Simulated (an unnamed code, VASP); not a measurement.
## One calculation of BaTiO3, two programs

```
Ba Ti O
1.0
     2.75175    1.58872    2.25129
    -2.75175    1.58872    2.25129
     0.00000   -3.17745    2.25129
Ba Ti O
1 1 3
Direct
  0.99462 0.99462 0.99462
  0.49511 0.49511 0.49511
  0.49389 0.99358 0.49389
  0.49389 0.49389 0.99358
  0.99358 0.49389 0.49389
```

Change from the starting cell: equal strain along all axes, cell held, atoms relaxed: -3.0 %.

Alike in both runs: task relaxation of the atoms; functional r2SCAN; k mesh 6 × 6 × 6; occupations gaussian, width 0.02 eV; no spin polarisation; Hubbard terms Ti d U = 4.0 eV.

```csv
,VASP,unnamed code
version,VASP 6.6.1,unnamed code
potentials or method,"VASP PAW PBE potentials, release 64 (Ba_sv, Ti_sv, O)","scalar-relativistic, plane waves, PAW"
plane-wave cutoff (eV),580,500
valence electrons in the cell,40,40
```

The unnamed code gave:

| Property | Result |
| --- | --- |
| gap on the k mesh at the Fermi level, each at its own relaxed structure (eV) | 2.90 |

Q: Estimate VASP's values.

A: gap on the k mesh at the Fermi level, each at its own relaxed structure (eV): 2.88.

VASP's potentials were made for PBE, not for r2SCAN. The programs project onto different local orbitals, so the same U acts differently, and such runs can settle in different states. The unnamed code's warnings: stress scf threshold loose.

Neither program's run includes spin-orbit coupling.

Time and hardware:

|  | VASP | unnamed code |
| --- | --- | --- |
| wall time | not given | 87 s |
| run on | 4 cores (one MPI rank each) | 1 thread |
| processor | Intel Xeon Platinum 8259CL (Skylake/Cascade Lake) | Arm Neoverse V2 |
| launch command | `mpirun -np 4 vasp_std > vasp.out` | `dft run input.yaml --threads 1 --pin off --max-ram 2560MiB --backend cpu --events-out ev --progress --plain --runs-dir out` |

Each run was timed once on a host shared with other jobs, which can slow it. The unnamed code's time covers its whole relaxation, of 7 steps. The unnamed code was a development build. These times show the scale of the cost.
